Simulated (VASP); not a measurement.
# O2 in VASP: single point with LDA

Aim: the single point of O2 with LDA.

Program: VASP 6.6.1. These are calculated values, not measurements. Logs are shortened: lines on timing, memory, paths and dates and some standing lists are left out, and cuts for length are marked.

## Step 1: The cell of the first run

The cell holds a molecule in a box, 2 atoms: a = 9.000 Å, b = 9.500 Å, c = 10.000 Å, α = 90.00°, β = 90.00°, γ = 90.00°.

## Step 2: Single point, LDA, collinear spin, ferromagnetic start

File INCAR:

```
PREC = Accurate
ENCUT = 1000
EDIFF = 1E-6
ISMEAR = -1
SIGMA = 0.02
LREAL = F
LASPH = T
NELM = 200
ALGO = Normal
ISIF = 2
LWAVE = F
LCHARG = F
ISPIN = 2
MAGMOM = 1 1
LORBIT = 11
GGA = CA
NBANDS = 17
GGA_COMPAT = F
NELMDL = -8
```

File KPOINTS:

```
Automatic mesh
0
Gamma
  1 1 1
```

File POSCAR:

```
O
1.0
    9.0000000000      0.0000000000      0.0000000000
    0.0000000000      9.5000000000      0.0000000000
    0.0000000000      0.0000000000     10.0000000000
O
2
Direct
    0.5000000000      0.5000000000      0.4400106390
    0.5000000000      0.5000000000      0.5599893610
```

Potentials or basis: VASP PAW LDA potentials, release 64 (O_h).

On the command line:

```sh
cat potpaw_LDA.64/O_h/POTCAR > POTCAR
mpirun -np 1 vasp_gam > vasp.out
```

OUTCAR:

```text
PREC = Accurate
   ENCUT = 1000
   EDIFF = 1E-6
   ISMEAR = -1
   LREAL = F
   LASPH = T
   NELM = 200
   ISIF = 2
   ISPIN = 2
   LORBIT = 11
   GGA = CA
   NELMDL = -8

 ion  position               nearest neighbor table
   1  0.500  0.500  0.440-   2 1.20
   2  0.500  0.500  0.560-   1 1.20

  LATTYP: Found a simple orthorhombic cell.
 ALAT       =     9.0000000000
 B/A-ratio  =     1.0555555556
 C/A-ratio  =     1.1111111111

  Lattice vectors:

 A1 = (   9.0000000000,   0.0000000000,   0.0000000000)
 A2 = (   0.0000000000,   9.5000000000,   0.0000000000)
 A3 = (   0.0000000000,   0.0000000000,  10.0000000000)

Analysis of symmetry for initial positions (statically):
=====================================================================
 Subroutine PRICEL returns:
 Original cell was already a primitive cell.

 Routine SETGRP: Setting up the symmetry group for a
 simple orthorhombic supercell.

 Subroutine GETGRP returns: Found  8 space group operations
 (whereof  8 operations were pure point group operations)
 out of a pool of  8 trial point group operations.

The static configuration has the point symmetry D_2h.

Analysis of symmetry for dynamics (positions and initial velocities):
=====================================================================
 Subroutine PRICEL returns:
 Original cell was already a primitive cell.

 Routine SETGRP: Setting up the symmetry group for a
 simple orthorhombic supercell.

 Subroutine GETGRP returns: Found  8 space group operations
 (whereof  8 operations were pure point group operations)
 out of a pool of  8 trial point group operations.

The dynamic configuration has the point symmetry D_2h.

Analysis of structural, dynamic, and magnetic symmetry:
=====================================================================
 Subroutine PRICEL returns:
 Original cell was already a primitive cell.

 Routine SETGRP: Setting up the symmetry group for a
 simple orthorhombic supercell.

 Subroutine GETGRP returns: Found  8 space group operations
 (whereof  8 operations were pure point group operations)
 out of a pool of  8 trial point group operations.

The overall configuration has the point symmetry D_2h.

[... 88 lines left out ...]
   EFERMI =   0.00;   METHOD = LEGACY
   ISMEAR =    -1;   SIGMA  =   0.02  broadening in eV -4-tet -1-fermi 0-gaus
   EFERMI_NEDOS =   21; number of points for ismear=-14 and -15
   IALGO  =     38    algorithm
   IMIX   =      4    mixing-type and parameters
     AMIX     =   0.40;   BMIX     =  1.00
     AMIX_MAG =   1.60;   BMIX_MAG =  1.00
  volume/ion in A,a.u.               =     427.50      2884.91
  Fermi-wavevector in a.u.,A,eV,Ry     =   0.394893  0.746240  2.121703  0.155941
  Thomas-Fermi vector in A             =   1.339966
   LORBIT       =     11    0 simple, 1 ext, 2 COOP (PROOUT), +10 PAW based schemes
   GGA     = CA    functional components
   LHFCALC =     F    Hartree Fock is set to
   AEXX    =    0.0000 exact exchange contribution
   IVDW    =     0    specifies the selected vdW correction
   LEPSILON=     F    determine dielectric tensor
   LRPA    =     F    only Hartree local field effects (RPA)
 spin polarized calculation
  energy-cutoff  :     1000.00
  volume of cell :      855.00
 maximum number of plane-waves:     30729
 NGX is ok and might be reduce to    96

 number of electron      12.0000001 magnetization       2.0000002

 Free energy of the ion-electron system (eV)
  ---------------------------------------------------
  ext. energy  EPLUGINS =         0.00000000
  ---------------------------------------------------
  free energy    TOTEN  =       -10.66531072 eV

  energy without entropy =      -10.66531072  energy(sigma->0) =      -10.66531072

 E-fermi :  -6.0345     XC(G=0):  -0.6149

 val. band max:       -6.6317454178   @ k =   0.0000   0.0000   0.0000
 cond. band min:      -4.6629597529   @ k =   0.0000   0.0000   0.0000
 fundamental gap:      1.9687856650
 Fermi energy:        -6.0344731994

 spin component 1

 k-point     1 :       0.0000    0.0000    0.0000
  band No.  band energies     occupation
      1     -32.9721      1.00000
      2     -20.0561      1.00000
      3     -13.6598      1.00000
      4     -13.5992      1.00000
      5     -13.5992      1.00000
      6      -6.6318      1.00000
[... 9 lines left out ...]
     16       2.9123      0.00000
     17       2.9271      0.00000
 Fermi energy:        -6.0344731994

 spin component 2

 k-point     1 :       0.0000    0.0000    0.0000
  band No.  band energies     occupation
      1     -31.7670      1.00000
      2     -18.4312      1.00000
      3     -12.5664      1.00000
      4     -11.9553      1.00000
      5     -11.9553      1.00000
      6      -4.6630      0.00000
[... 9 lines left out ...]
     16       2.9646      0.00000
     17       2.9712      0.00000

------------------------ aborting loop because EDIFF is reached ----------------------------------------

  FORCE on cell =-STRESS in cart. coord.  units (eV):
  Direction    XX          YY          ZZ          XY          YZ          ZX
  --------------------------------------------------------------------------------------
  -------------------------------------------------------------------------------------
  Total       -0.0055056     -0.0070182      0.5298665     -0.0000000      0.0000000      0.0000000
  in kB       -0.0103169     -0.0131514      0.9929125     -0.0000000      0.0000000      0.0000000
  external PRESSURE =       0.3231481 kB  Pullay stress =       0.0000000 kB

 VOLUME and BASIS-vectors are now :
 -----------------------------------------------------------------------------
  energy-cutoff  :     1000.00
  volume of cell :      855.00
      direct lattice vectors                 reciprocal lattice vectors
     9.000000000  0.000000000  0.000000000     0.111111111  0.000000000  0.000000000
     0.000000000  9.500000000  0.000000000     0.000000000  0.105263158  0.000000000
     0.000000000  0.000000000 10.000000000     0.000000000  0.000000000  0.100000000

 POSITION                                       TOTAL-FORCE (eV/Angst)
 -----------------------------------------------------------------------------------
      4.50000      4.75000      4.40011         0.000000      0.000000     -0.447416
      4.50000      4.75000      5.59989         0.000000      0.000000      0.447416
 -----------------------------------------------------------------------------------
    total drift:                                0.000000      0.000000      0.000000

  FREE ENERGIE OF THE ION-ELECTRON SYSTEM (eV)
  ---------------------------------------------------
  free  energy   TOTEN  =       -10.6653107246 eV

  energy  without entropy=      -10.6653107246  energy(sigma->0) =      -10.66531072

 total charge

# of ion       s       p       d       tot
------------------------------------------
    1        1.075   2.234   0.000   3.309
    2        1.075   2.234   0.000   3.309
--------------------------------------------------
tot          2.151   4.467   0.000   6.618

 magnetization (x)

# of ion       s       p       d       tot
------------------------------------------
    1        0.013   0.606   0.000   0.619
    2        0.013   0.606   0.000   0.619
--------------------------------------------------
tot          0.026   1.213   0.000   1.239
```

It took 3.5 min on 1 thread of Intel Xeon Platinum 8259CL at 2.50GHz (Skylake/Cascade Lake), shared host; peak memory 1.2 GiB.

Results:

```
Free energy                                           : -10.6653 eV
Largest force                                         : 0.447 eV/Å
Gap between the frontier levels                       : 1.97 eV
Net moment                                            : 2.00 μB per cell
Site moments                                          : O +0.62 μB
Valence electrons inside the program's atomic spheres : O 3.31
```

Forces in eV/Å, atoms in the order of the input:
```
O    0.000  0.000 -0.447
O    0.000  0.000  0.447
```
